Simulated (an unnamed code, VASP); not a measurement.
Ga4Sb3As in VASP and in the unnamed code

```
CELL_PARAMETERS angstrom
-2.86612 2.86612 5.73225
2.86612 -2.86612 5.73225
2.86612 2.86612 -5.73225
ATOMIC_POSITIONS crystal
Ga 0.62500 0.62500 0.50000
Ga 0.12500 0.12500 0.50000
Ga 0.87500 0.37500 0.00000
Ga 0.37500 0.87500 0.00000
Sb 0.50000 0.50000 0.00000
Sb 0.75000 0.25000 0.50000
Sb 0.25000 0.75000 0.50000
As 0.00000 0.00000 0.00000
```

Alike in both runs: task relaxation of cell and atoms; functional PBE; k mesh 4 × 4 × 4; occupations gaussian, width 0.1 eV; no spin polarisation.

|  | VASP | unnamed code |
| --- | --- | --- |
| version | VASP 6.6.1 | unnamed code |
| potentials or method | VASP PAW PBE potentials, release 64 (Ga_d, Sb, As), cutoff 600 eV | scalar-relativistic, plane waves, PAW |
| valence electrons in the cell | 72 | 112 |

```csv
,VASP,unnamed code,unnamed code less VASP
"gap on the k mesh at the Fermi level, each at its own relaxed structure (eV)",none,none,-
relaxed volume (Å³/atom),28.43,28.31,-0.118
relaxed length of the cell vector where the two differ most in proportion (Å),7.472,7.460,-0.0116
```

A gap of «none» marks a metal or a gap that the smearing closes. VASP's potentials hold 72 valence electrons a cell and the unnamed code's 112, so a difference there can come from the potentials and not from the codes.

The k mesh is coarse, so the values compare programs but aren't converged. Spin-orbit coupling is off throughout. Noted on VASP's run: the volume moved by over 15 %.

Run times:

|  | VASP | unnamed code |
| --- | --- | --- |
| wall time | not given | 207 s |
| run on | 1 core | 1 thread |
| processor | AMD EPYC 9R45 (Zen 5) | Intel Xeon at 2.5 GHz (Skylake/Cascade Lake) |
| launch command | `mpirun -np 1 vasp_std > vasp.out` | `dft run input.yaml --threads 1 --pin off --max-ram 2560MiB --backend cpu --events-out ev --progress --plain --runs-dir out` |

Each time is that of a single run on a host shared with other jobs, which can slow it. The unnamed code's time covers its whole relaxation, of 5 steps. The unnamed code was a development build.
